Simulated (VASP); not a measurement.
# Zn31S33 (a cell with a defect) in VASP: single point with PBE

Aim: the single point of Zn31S33 (a cell with a defect) with PBE.

Everything below comes from runs of VASP 6.6.1. Logs are shortened: lines on timing, memory, paths and dates and some standing lists are left out, and cuts for length are marked.

### 1 The cell of the first run

The cell holds a defect, 64 atoms: a = 10.713 Å, b = 10.713 Å, c = 10.713 Å, α = 90.00°, β = 90.00°, γ = 90.00°.

### 2 Single point, PBE

The input, INCAR:

```
SYSTEM = Zn31S33
  PREC = Accurate
  ENCUT = 400
  EDIFF = 1E-6
  ISMEAR = -1
  SIGMA = 0.05
  LREAL = Auto
  LASPH = .TRUE.
  NELM = 120
  ALGO = Normal
  ISIF = 2
  LWAVE = .FALSE.
  LCHARG = .TRUE.
  GGA = PE
  LELF = .TRUE.
  LVHAR = .TRUE.
  ISYM = 0
  NBANDS = 323
  GGA_COMPAT = .FALSE.
```

The input, KPOINTS:

```
Automatic mesh
0
Gamma
  1 1 1
  0.25 0.25 0.25
```

The input, POSCAR:

```
Zn31S33
1.0
   10.7125360000      0.0000000000      0.0000000000
    0.0000000000     10.7125360000      0.0000000000
    0.0000000000      0.0000000000     10.7125360000
Zn S
31 33
Direct
    0.9994860000      0.0010980000      0.9996690000
    0.9995890000      0.9982850000      0.5001550000
    0.0004110000      0.5000860000      0.0004770000
    0.0009200000      0.5006410000      0.4999400000
    0.4999600000      0.9981710000      0.9996340000
    0.4997050000      0.0009880000      0.4998940000
    0.4997310000      0.5006200000      0.0010680000
    0.2506780000      0.2510550000      0.0008640000
    0.2475220000      0.2518260000      0.4985530000
    0.2477700000      0.7527230000      0.0008120000
    0.2510090000      0.7494100000      0.4915560000
    0.7501750000      0.2492000000      0.0005350000
    0.7557670000      0.2463310000      0.5007170000
    0.7489610000      0.7510310000      0.9989220000
    0.7491740000      0.7522210000      0.4920080000
    0.2495240000      0.0026340000      0.2496720000
    0.2496930000      0.0002100000      0.7495240000
    0.2521870000      0.5084920000      0.2522580000
    0.2418910000      0.5070110000      0.7537100000
    0.7493850000      0.0002300000      0.2497690000
    0.7482110000      0.0002020000      0.7484970000
    0.7534940000      0.5068760000      0.2419750000
    0.7554900000      0.4964980000      0.7557020000
    0.0007750000      0.2510190000      0.2508060000
    0.0003470000      0.2492530000      0.7501920000
    0.0007130000      0.7526190000      0.2479780000
    0.9988650000      0.7510070000      0.7490740000
    0.4986280000      0.2516870000      0.2474810000
    0.5009390000      0.2460730000      0.7561070000
    0.4914210000      0.7493240000      0.2509970000
    0.4921600000      0.7517960000      0.7489680000
    0.5406960000      0.4553220000      0.5411050000
    0.1239220000      0.1263730000      0.1240570000
    0.1241770000      0.1243950000      0.6243340000
    0.1230850000      0.6261280000      0.1231550000
    0.1235750000      0.6286490000      0.6226310000
    0.6241840000      0.1242340000      0.1240950000
    0.6241600000      0.1263960000      0.6241710000
    0.6225310000      0.6286850000      0.1236140000
    0.6291390000      0.6222680000      0.6292950000
    0.3732910000      0.3773730000      0.1253700000
    0.3640330000      0.3682020000      0.6420980000
    0.3729800000      0.8777210000      0.1234810000
    0.3721660000      0.8756950000      0.6218390000
    0.8757770000      0.3743790000      0.1234230000
    0.8765160000      0.3748420000      0.6249020000
    0.8733950000      0.8759180000      0.1233490000
    0.8711210000      0.8729910000      0.6235840000
    0.3750540000      0.1278900000      0.3751420000
    0.3735740000      0.1221780000      0.8774400000
    0.3744500000      0.6272610000      0.3745470000
    0.3729530000      0.6258870000      0.8761570000
    0.8772920000      0.1221860000      0.3737350000
    0.8734830000      0.1242670000      0.8735560000
    0.8759060000      0.6258180000      0.3731320000
    0.8762290000      0.6261690000      0.8763100000
    0.1252300000      0.3774360000      0.3734580000
    0.1233510000      0.3743860000      0.8757960000
    0.1233250000      0.8777310000      0.3731460000
    0.1231330000      0.8759730000      0.8734870000
    0.6420010000      0.3681090000      0.3635640000
    0.6248300000      0.3747720000      0.8768140000
    0.6216900000      0.8756590000      0.3723110000
    0.6233130000      0.8729270000      0.8712640000
```

Potentials or basis: VASP PAW PBE potentials, release 64 (Zn, S).

Launch:

```bash
$ cat potpaw_PBE.64/Zn/POTCAR potpaw_PBE.64/S/POTCAR > POTCAR
$ mpirun -np 1 vasp_std > vasp.out
```

OUTCAR:

```text
SYSTEM = Zn31S33
   PREC = Accurate
   ENCUT = 400
   EDIFF = 1E-6
   ISMEAR = -1
   LREAL = Auto
   LASPH = .TRUE.
   NELM = 120
   ISIF = 2
   GGA = PE
   ISYM = 0

 ion  position               nearest neighbor table
   1  0.999  0.001  1.000-  33 2.31  47 2.32  60 2.32  54 2.32
   2  1.000  0.998  0.500-  59 2.30  53 2.30  34 2.32  48 2.33
   3  0.000  0.500  0.000-  35 2.30  45 2.31  58 2.31  56 2.32
   4  0.001  0.501  0.500-  36 2.31  57 2.31  46 2.32  55 2.33
   5  0.500  0.998  1.000-  43 2.30  50 2.30  37 2.32  64 2.33
   6  0.500  0.001  0.500-  38 2.31  44 2.32  63 2.32  49 2.33
[... 23 lines left out ...]
  30  0.491  0.749  0.251-  51 2.24  43 2.32  63 2.34  39 2.35
  31  0.492  0.752  0.749-  44 2.30  52 2.30  64 2.32  40 2.39
  32  0.541  0.455  0.541-  40 2.23  42 2.37  61 2.38
  33  0.124  0.126  0.124-   1 2.31  24 2.32   8 2.32  16 2.32
  34  0.124  0.124  0.624-  25 2.32   2 2.32  17 2.32   9 2.33
  35  0.123  0.626  0.123-   3 2.30  10 2.31  26 2.31  18 2.33
  36  0.124  0.629  0.623-  19 2.30   4 2.31  27 2.31  11 2.35
  37  0.624  0.124  0.124-  12 2.32   5 2.32  20 2.32  28 2.33
  38  0.624  0.126  0.624-   6 2.31  21 2.32  29 2.32  13 2.32
[... 10 lines left out ...]
  49  0.375  0.128  0.375-   9 2.32  28 2.32  16 2.33   6 2.33
  50  0.374  0.122  0.877-   5 2.30  29 2.30  17 2.31   8 2.32
  51  0.374  0.627  0.375-  30 2.24  11 2.24  18 2.25
  52  0.373  0.626  0.876-  31 2.30  19 2.31  10 2.33   7 2.33
  53  0.877  0.122  0.374-   2 2.30  13 2.31  20 2.31  24 2.32
  54  0.873  0.124  0.874-  21 2.32  25 2.32  12 2.32   1 2.32
  55  0.876  0.626  0.373-  15 2.30  22 2.31  26 2.33   4 2.33
  56  0.876  0.626  0.876-  23 2.30   3 2.32  27 2.32  14 2.32
  57  0.125  0.377  0.373-   9 2.31  24 2.31   4 2.31  18 2.35
  58  0.123  0.374  0.876-   3 2.31  19 2.31  25 2.31   8 2.32
  59  0.123  0.878  0.373-   2 2.30  26 2.31  16 2.32  11 2.32
  60  0.123  0.876  0.873-  27 2.31  17 2.32   1 2.32  10 2.32
  61  0.642  0.368  0.364-  22 2.31  13 2.31  28 2.34  32 2.38
  62  0.625  0.375  0.877-  29 2.31  23 2.31  12 2.32   7 2.32
  63  0.622  0.876  0.372-  15 2.29  20 2.32   6 2.32  30 2.34
  64  0.623  0.873  0.871-  31 2.32  21 2.32  14 2.32   5 2.33

IMPORTANT INFORMATION: All symmetrisations will be switched off!
NOSYMM: (Re-)initialisation of all symmetry stuff for point group C_1.

----------------------------------------------------------------------------------------

                                     Primitive cell

  volume of cell :    1229.3538

  direct lattice vectors                    reciprocal lattice vectors
    10.712536000  0.000000000  0.000000000     0.093348578  0.000000000  0.000000000
     0.000000000 10.712536000  0.000000000     0.000000000  0.093348578  0.000000000
     0.000000000  0.000000000 10.712536000     0.000000000  0.000000000  0.093348578

  length of vectors
    10.712536000 10.712536000 10.712536000     0.093348578  0.093348578  0.093348578

  position of ions in fractional coordinates (direct lattice)
     0.999486000  0.001098000  0.999669000
     0.999589000  0.998285000  0.500155000
     0.000411000  0.500086000  0.000477000
     0.000920000  0.500641000  0.499940000
     0.499960000  0.998171000  0.999634000
     0.499705000  0.000988000  0.499894000
[... 56 lines left out ...]
     0.621690000  0.875659000  0.372311000
     0.623313000  0.872927000  0.871264000

  ion indices of the primitive-cell ions
   primitive index   ion index
                 1           1
                 2           2
                 3           3
                 4           4
                 5           5
                 6           6
[... 56 lines left out ...]
                63          63
                64          64

----------------------------------------------------------------------------------------

 KPOINTS: Automatic mesh

Automatic generation of k-mesh.
 Grid dimensions read from file:
 generate k-points for:    1    1    1

 Generating k-lattice:

  Cartesian coordinates                     Fractional coordinates (reciprocal lattice)
     0.093348578  0.000000000  0.000000000     1.000000000  0.000000000  0.000000000
     0.000000000  0.093348578  0.000000000     0.000000000  1.000000000  0.000000000
     0.000000000  0.000000000  0.093348578     0.000000000  0.000000000  1.000000000

  Length of vectors
     0.093348578  0.093348578  0.093348578

  Shift w.r.t. Gamma in fractional coordinates (k-lattice)
     0.250000000  0.250000000  0.250000000

 Subroutine IBZKPT returns following result:
 ===========================================

 Found      4 irreducible k-points:

 Following reciprocal coordinates:
            Coordinates               Weight
  0.250000  0.250000  0.250000      2.000000
 -0.250000  0.250000  0.250000      2.000000
 -0.250000 -0.250000  0.250000      2.000000
  0.250000 -0.250000  0.250000      2.000000
   k-points           NKPTS =      4   k-points in BZ     NKDIM =      4   number of bands    NBANDS=    323
   number of dos      NEDOS =    301   number of ions     NIONS =     64
   total plane-waves  NPLWV = 343000
   dimension x,y,z NGX =    70 NGY =   70 NGZ =   70
   dimension x,y,z NGXF=   140 NGYF=  140 NGZF=  140
   ions per type =              31  33
   NGX,Y,Z   is equivalent  to a cutoff of  10.86, 10.86, 10.86 a.u.
   NGXF,Y,Z  is equivalent  to a cutoff of  21.73, 21.73, 21.73 a.u.
 SYSTEM =  Zn31S33
   PREC   = accura    normal or accurate (medium, high low for compatibility)
   ISTART =      0    job   : 0-new  1-cont  2-samecut
   ICHARG =      2    charge: 1-file 2-atom 10-const
   ISPIN  =      1    spin polarized calculation?
   LNONCOLLINEAR =      F non collinear calculations
   LSORBIT =      F    spin-orbit coupling
   LASPH  =      T    aspherical Exc in radial PAW
   ENCUT  =  400.0 eV  29.40 Ry    5.42 a.u.  17.47 17.47 17.47*2*pi/ulx,y,z
   NELM   =    120;   NELMIN=  2; NELMDL= -5     # of ELM steps
   EDIFF  = 0.1E-05   stopping-criterion for ELM
   LREAL  =      T    real-space projection
   EDIFFG = 0.1E-04   stopping-criterion for IOM
   NSW    =      0    number of steps for IOM
   IBRION =     -1    ionic relax: 0-MD 1-quasi-New 2-CG
   NFREE  =      0    steps in history (QN), initial steepest desc. (CG)
   ISIF   =      2    stress and relaxation
   ISYM   =      0    0-nonsym 1-usesym 2-fastsym
   POTIM  = 0.5000    time-step for ionic-motion
   TEBEG  =    0.0;   TEEND  =   0.0 temperature during run
   PSTRESS=    0.0 pullay stress
   NELECT =     570.0000    total number of electrons
   NUPDOWN=      -1.0000    fix difference up-down
   EMIN   =  10.00;   EMAX   =-10.00  energy-range for DOS
   EFERMI =   0.00;   METHOD = LEGACY
   ISMEAR =    -1;   SIGMA  =   0.05  broadening in eV -4-tet -1-fermi 0-gaus
   EFERMI_NEDOS =   21; number of points for ismear=-14 and -15
   IALGO  =     38    algorithm
   IMIX   =      4    mixing-type and parameters
     AMIX     =   0.40;   BMIX     =  1.00
     AMIX_MAG =   1.60;   BMIX_MAG =  1.00
  volume/ion in A,a.u.               =      19.21       129.63
  Fermi-wavevector in a.u.,A,eV,Ry     =   1.267090  2.394453 21.844388  1.605517
  Thomas-Fermi vector in A             =   2.400256
   LORBIT       =      0    0 simple, 1 ext, 2 COOP (PROOUT), +10 PAW based schemes
   GGA     = PE    functional components
   LHFCALC =     F    Hartree Fock is set to
   AEXX    =    0.0000 exact exchange contribution
   IVDW    =     0    specifies the selected vdW correction
   LEPSILON=     F    determine dielectric tensor
   LRPA    =     F    only Hartree local field effects (RPA)
 non-spin polarized calculation
  energy-cutoff  :      400.00
  volume of cell :     1229.35
 maximum number of plane-waves:     22331
 NGX is ok and might be reduce to    70

 number of electron     570.0000193 magnetization

 Free energy of the ion-electron system (eV)
  ---------------------------------------------------
  ext. energy  EPLUGINS =         0.00000000
  ---------------------------------------------------
  free energy    TOTEN  =      -217.37673656 eV

  energy without entropy =     -217.37673618  energy(sigma->0) =     -217.37673637

 E-fermi :   3.6313     XC(G=0):  -9.7551

 val. band max:        2.8863508643   @ k =   0.2500  -0.2500   0.2500
 cond. band min:       4.4039101381   @ k =  -0.2500   0.2500   0.2500
 fundamental gap:      1.5175592738
 Fermi energy:         3.6313295516

 k-point     1 :       0.2500    0.2500    0.2500
  band No.  band energies     occupation
      1     -11.9634      2.00000
      2     -10.7729      2.00000
      3     -10.5573      2.00000
      4     -10.5114      2.00000
      5     -10.4033      2.00000
      6     -10.3580      2.00000
[... 289 lines left out ...]
    296       6.5488      0.00000
    297       6.5774      0.00000

 k-point     2 :      -0.2500    0.2500    0.2500
  band No.  band energies     occupation
      1     -11.9634      2.00000
      2     -10.7685      2.00000
      3     -10.5783      2.00000
      4     -10.4971      2.00000
      5     -10.4250      2.00000
      6     -10.3382      2.00000
[... 289 lines left out ...]
    296       6.5529      0.00000
    297       6.5881      0.00000

 k-point     3 :      -0.2500   -0.2500    0.2500
  band No.  band energies     occupation
      1     -11.9634      2.00000
      2     -10.7693      2.00000
      3     -10.5753      2.00000
      4     -10.4979      2.00000
      5     -10.4256      2.00000
      6     -10.3381      2.00000
[... 289 lines left out ...]
    296       6.5538      0.00000
    297       6.5884      0.00000

 k-point     4 :       0.2500   -0.2500    0.2500
  band No.  band energies     occupation
      1     -11.9635      2.00000
      2     -10.7465      2.00000
      3     -10.5794      2.00000
      4     -10.5565      2.00000
      5     -10.4044      2.00000
      6     -10.3403      2.00000
[... 289 lines left out ...]
    296       6.5523      0.00000
    297       6.5649      0.00000
 [bands above 297 left out]

------------------------ aborting loop because EDIFF is reached ----------------------------------------

  FORCE on cell =-STRESS in cart. coord.  units (eV):
  Direction    XX          YY          ZZ          XY          YZ          ZX
  --------------------------------------------------------------------------------------
  -------------------------------------------------------------------------------------
  Total       32.5299126     31.6636531     32.5776930     -1.8783525     -1.7955271      0.7609094
  in kB       42.3951909     41.2662228     42.4574616     -2.4479965     -2.3400529      0.9916688
  external PRESSURE =      42.0396251 kB  Pullay stress =       0.0000000 kB

 VOLUME and BASIS-vectors are now :
 -----------------------------------------------------------------------------
  energy-cutoff  :      400.00
  volume of cell :     1229.35
      direct lattice vectors                 reciprocal lattice vectors
    10.712536000  0.000000000  0.000000000     0.093348578  0.000000000  0.000000000
     0.000000000 10.712536000  0.000000000     0.000000000  0.093348578  0.000000000
     0.000000000  0.000000000 10.712536000     0.000000000  0.000000000  0.093348578

 POSITION                                       TOTAL-FORCE (eV/Angst)
 -----------------------------------------------------------------------------------
     10.70703      0.01176     10.70899        -0.014262     -0.023182     -0.013956
     10.70813     10.69416      5.35793        -0.021813     -0.020742      0.026421
      0.00440      5.35719      0.00511        -0.018440      0.010088     -0.018089
      0.00986      5.36313      5.35563        -0.025481     -0.014138     -0.017653
      5.35584     10.69294     10.70862         0.023995     -0.020833     -0.019335
      5.35311      0.01058      5.35513        -0.012861     -0.025491     -0.017068
[... 56 lines left out ...]
      6.65988      9.38053      3.98839         0.008003      0.034853      0.005755
      6.67726      9.35126      9.33345         0.008429      0.026706      0.018642
 -----------------------------------------------------------------------------------
    total drift:                                0.009920     -0.010644      0.005863

  FREE ENERGIE OF THE ION-ELECTRON SYSTEM (eV)
  ---------------------------------------------------
  free  energy   TOTEN  =      -217.3767365628 eV

  energy  without entropy=     -217.3767361821  energy(sigma->0) =     -217.37673637
```

Wall time 77 min (1 thread of Intel Xeon 8259CL, shared host); peak memory 1.1 GiB.

What came out:

* Free energy: -217.3767 eV
* Pressure: 4.2 GPa
* Largest force: 0.187 eV/Å
* Band gap on the k mesh: 1.52 eV

Forces on the atoms (eV/Å):
```
Zn  -0.014 -0.023 -0.014
Zn  -0.022 -0.021  0.026
Zn  -0.018  0.010 -0.018
Zn  -0.025 -0.014 -0.018
Zn   0.024 -0.021 -0.019
Zn  -0.013 -0.025 -0.017
Zn  -0.016 -0.013 -0.022
Zn  -0.011 -0.012 -0.016
Zn  -0.006 -0.003 -0.012
Zn  -0.008 -0.013 -0.024
Zn  -0.024 -0.015  0.003
Zn  -0.014 -0.021 -0.017
Zn   0.006 -0.045  0.014
Zn  -0.019 -0.010 -0.017
Zn  -0.051 -0.047  0.024
Zn  -0.010 -0.014 -0.009
Zn  -0.012 -0.022 -0.014
Zn  -0.009 -0.008 -0.007
Zn  -0.024  0.032 -0.004
Zn  -0.016 -0.022 -0.008
Zn  -0.012 -0.016 -0.015
Zn   0.002  0.042 -0.030
Zn  -0.008  0.000 -0.009
Zn  -0.019 -0.010 -0.007
Zn  -0.017 -0.019 -0.016
Zn  -0.025 -0.015 -0.009
Zn  -0.019 -0.013 -0.022
Zn  -0.020 -0.003 -0.006
Zn   0.008 -0.043  0.001
Zn   0.006 -0.013 -0.019
Zn   0.007 -0.031 -0.040
S   -0.003  0.037 -0.006
S    0.015  0.015  0.011
S    0.016  0.029  0.004
S    0.015  0.004  0.019
S    0.018  0.030  0.003
S    0.010  0.026  0.018
S    0.009  0.009  0.011
S    0.004  0.025  0.018
S    0.016  0.066  0.009
S    0.005  0.012  0.021
S    0.053 -0.026 -0.159
S    0.005  0.016  0.019
S    0.015  0.024  0.017
S    0.016 -0.002  0.025
S    0.019  0.019  0.013
S    0.015  0.019  0.011
S    0.027  0.031  0.006
S    0.024  0.026  0.019
S   -0.005  0.018  0.015
S    0.053 -0.115  0.054
S    0.026  0.012  0.024
S    0.018  0.016 -0.007
S    0.013  0.021  0.014
S    0.035  0.010  0.018
S    0.020  0.010  0.021
S    0.021  0.014  0.002
S    0.025 -0.004  0.012
S    0.020  0.014  0.007
S    0.017  0.020  0.017
S   -0.171 -0.035  0.066
S    0.012  0.025  0.016
S    0.008  0.035  0.006
S    0.008  0.027  0.019
```
